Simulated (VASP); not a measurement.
Set up this calculation in VASP 6.6.1, as the native input.

```yaml
Task: single point
Functional: PBE
Dispersion: D3(BJ)
Potentials_or_basis: VASP PAW PBE potentials, release 64 (O, H, N)
Cutoff: 520 eV
k_mesh: 1 × 1 × 1
Occupations: fermi-dirac, width 0.02 eV
Spin: no spin polarisation
Dipole_correction: no
Further_INCAR_settings: LREAL = Auto; ALGO = Normal; EDIFF = 1e-06; NBANDS = 67
```

The structure of H23NO10 lies in POSCAR:

```
H23NO10
1.0
    6.9726830000      0.0000000000      0.0000000000
    0.0000000000      6.9726830000      0.0000000000
    0.0000000000      0.0000000000      6.9726830000
O H N
10 23 1
Direct
    0.3264310166      0.8943759526      0.3080019556
    0.4325881443      0.5490569412      0.1645994806
    1.0762428179      0.9274048455      0.5845526034
    0.5997978110      0.6893472713      0.5202014777
    0.8201434082      0.1706229869      0.3958017308
    0.2310444918      0.2502336618      0.7433293612
    0.6213246752      0.2028917706      0.7379655722
    0.7294179299      0.5167594741      0.9030670117
    1.0228200536      0.2513523130      0.0645805926
    1.0639806800      0.5462889966      0.4969536117
    0.3907534589      0.9758940712      0.2153260087
    0.3186721668      0.7675237781      0.2332531107
    0.5328221576      0.5357478606      0.0625584155
    0.3319382223      0.4568399280      0.1486085055
    0.9643059924      0.9730831016      0.5218651128
    1.1823282372      0.9117007040      0.4769756491
    0.5373254456      0.8083688876      0.4779078584
    0.5505341344      0.6009164621      0.4175150369
    0.7647558336      0.1026864408      0.2803081683
    0.9232457578      0.2444683058      0.3401416643
    0.1691457937      0.3497792743      0.6619833427
    0.1680271425      0.1275549168      0.6940513429
    0.4893525204      0.2425321788      0.7280554702
    0.6747904644      0.1814509565      0.6102242135
    0.7138428636      0.6035696733      0.7938694474
    0.7059692804      0.3924888024      0.8343703564
    0.9459773232      0.3655551242      0.0508699449
    1.1017853529      0.2543210411     -0.0582845943
    1.1001360595      0.6771281586      0.5395197229
    0.9284517882      0.5460165047      0.5172184079
    0.7704494812      0.8006530628      0.0763981383
    0.6596743320      0.9346187113     -0.0688257304
    0.8721463460      0.9994574542      0.0031551700
    0.7406331250      0.9412015432      0.0488334261
```

These files were run (other wordings do the same):

INCAR

```
PREC = Accurate
ENCUT = 520
EDIFF = 1E-6
ISMEAR = -1
SIGMA = 0.02
LREAL = Auto
LASPH = True
NELM = 120
ALGO = Normal
ISIF = 2
LWAVE = False
LCHARG = False
GGA = PE
IVDW = 12
NBANDS = 67
GGA_COMPAT = False
```

KPOINTS

```
Automatic mesh
0
Gamma
  1 1 1
```

Potentials or basis: VASP PAW PBE potentials, release 64 (O, H, N).

Launch:

```console
$ cat potpaw_PBE.64/O/POTCAR potpaw_PBE.64/H/POTCAR potpaw_PBE.64/N/POTCAR > POTCAR
$ mpirun -np 1 vasp_gam > vasp.out
```

It gave:

| Property | Result |
| --- | --- |
| Pressure | 0.1 GPa |
| Largest force | 3.054 eV/Å |
| Band gap on the k mesh | 4.49 eV |
| Dispersion energy per atom | -0.034 eV |

Caveat: the k points lie up to 0.90 Å⁻¹ apart.

Wall time 94 s on 1 thread of Intel Xeon 8481C, with other jobs on the host, peak memory 0.35 GiB.
